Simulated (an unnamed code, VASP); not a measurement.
RuBrF: VASP beside the unnamed code

File INCAR:

```
SYSTEM = RuBrF
ALGO     = Normal         ! electronic algorithm
DIPOL    = 0.5 0.5 0.303
EDIFF    = 1E-6           ! SCF threshold, eV
ENCUT    = 520            ! plane-wave cutoff, eV
GGA      = PE             ! functional
IDIPOL   = 3            
ISIF     = 2              ! what is computed and relaxed
ISMEAR   = 0              ! smearing method
LASPH    = .TRUE.         ! aspherical terms in the spheres
LCHARG   = .TRUE.         ! write CHGCAR
LDIPOL   = .TRUE.       
LELF     = .TRUE.         ! ELF
LREAL    = .FALSE.        ! projectors in reciprocal space
LVACPOTAV= .TRUE.       
LVHAR    = .TRUE.       
LWAVE    = .FALSE.        ! write WAVECAR
NBANDS   = 21             ! bands
NELM     = 80             ! most SCF steps
PREC     = Accurate       ! precision mode
SIGMA    = 0.01           ! smearing width, eV
```

The input KPOINTS:

```
k-points
0
G
  12 12 1
  0 0 0
```

File POSCAR:

```
RuBrF
1.0
    3.4431593361      0.0000000000      0.0000000000
   -1.7215796680      2.9818634544      0.0000000000
    0.0000000000      0.0000000000     29.7193855216
Ru F Br
1 1 1
Direct
    0.3333333333      0.6666666667      0.3017798027
    0.6666666667      0.3333333333      0.3480757175
    0.6666666667      0.3333333333      0.2586424021
```

Input for the unnamed code:

```yaml
crystal:
  lattice:
    - [3.4431593361, 0.0, 0.0]
    - [-1.721579668, 2.9818634544, 0.0]
    - [0.0, 0.0, 29.7193855216]
  atoms:
    - { symbol: Ru, position: [0.3333333333, 0.6666666667, 0.3017798027] }
    - { symbol: F, position: [0.6666666667, 0.3333333333, 0.3480757175] }
    - { symbol: Br, position: [0.6666666667, 0.3333333333, 0.2586424021] }
  periodic: [true, true, false]
kpoints:
  mp_grid: { grid: [12, 12, 1] }
  band_path:
    path:
      - [0.0, 0.0, 0.0]
      - [0.5, 0.0, 0.0]
      - [0.3333333333, 0.3333333333, 0.0]
      - [0.145833, 0.427083, 0.0]
      - [0.0, 0.5, 0.0]
      - [0.4666666667, 0.0666666667, 0.0]
    npoints: 1
hamiltonian:
  xc: pbe
scf:
  occupations: { method: fixed }
  n_extra_bands: 4
output:
  forces: true
  stress: true
  eigenvalues: true
```

Alike in both runs: task single point; functional PBE; k mesh 12 × 12 × 1; no spin polarisation.

|  | VASP | unnamed code |
| --- | --- | --- |
| version | VASP 6.6.1 | unnamed code |
| potentials or method | VASP PAW PBE potentials, release 64 (Ru_pv, F, Br) | plane waves, PAW |
| plane-wave cutoff (eV) | 520 | 420 |
| occupations | gaussian, width 0.01 eV | fixed |
| valence electrons in the cell | 28 | 30 |

|  | VASP | unnamed code | unnamed code less VASP |
| --- | --- | --- | --- |
| gap on the k mesh at the Fermi level (eV) | 0.60 | 0.60 | +0.005 |
| rms of the force components (eV/Å) | 0.095 | 0.096 | +0.0008 |

Atom by atom the forces differ by 0.015 eV/Å (rms over components). VASP's potentials hold 28 valence electrons a cell and the unnamed code's 30, so a difference there can come from the potentials and not from the codes.

How long it took:

|  | VASP | unnamed code |
| --- | --- | --- |
| wall time | not given | 9.9 s |
| run on | 1 core | 2 threads |
| processor | Intel Xeon 6975P-C (Granite Rapids) | Arm Neoverse V1 |
| launch command | `mpirun -np 1 vasp_std > vasp.out` | `dft run input.yaml --threads 2 --pin off --max-ram 2764MiB --backend cpu --events-out ev --progress --plain --runs-dir out` |

Each time is that of a single run on a host shared with other jobs, which can slow it. A run may also have computed things that aren't shown. The unnamed code was a development build. These times show the scale of the cost.
